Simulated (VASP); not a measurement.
Here is a VASP 6.6.1 calculation.

File INCAR:

```
ALGO = Normal
EDIFF = 1E-6
ENCUT = 600
GGA_COMPAT = F
ISIF = 2
ISMEAR = -1
LASPH = T
LCHARG = T
LELF = T
LREAL = F
LVHAR = T
LWAVE = F
NBANDS = 28
NELM = 120
PREC = Accurate
SIGMA = 0.05
```

KPOINTS

```
k-points
0
Gamma
  4 4 4
```

The input POSCAR:

```
KAuF3
1.0
    4.2969528410      0.0000000000      0.0000000000
    0.0000000000      4.2969528410      0.0000000000
    0.0000000000      0.0000000000      4.2969528410
K Au F
1 1 3
Direct
    0.0000000000      0.0000000000      0.0000000000
    0.5000000000      0.5000000000      0.5000000000
    0.5000000000      0.5000000000      0.0000000000
    0.0000000000      0.5000000000      0.5000000000
    0.5000000000      0.0000000000      0.5000000000
```

Potentials or basis: VASP PAW LDA potentials, release 64 (K_sv, Au, F).

Launch:

```sh
$ cat potpaw_LDA.64/K_sv/POTCAR potpaw_LDA.64/Au/POTCAR potpaw_LDA.64/F/POTCAR > POTCAR
$ mpirun -np 1 vasp_std > vasp.out
```

Q: Estimate the pressure.

A: 2.0 GPa.

Q: Predict the band gap on the k mesh.

A: Zero (an odd number of electrons rules out a gap without spin polarisation).

Caveat: the k points lie up to 0.37 Å⁻¹ apart, too coarse for converged energies and pressures of a metal; spin-orbit coupling is left out, which moves the levels of the heavy elements; an odd number of electrons without spin polarisation forces a metal; a magnetic or distorted state may lie lower.

The LDA single point behind this (5 atoms in its input) took 20 s of wall time on one MPI rank of Intel Xeon 8481C. The host was shared with other jobs, which can slow a run.
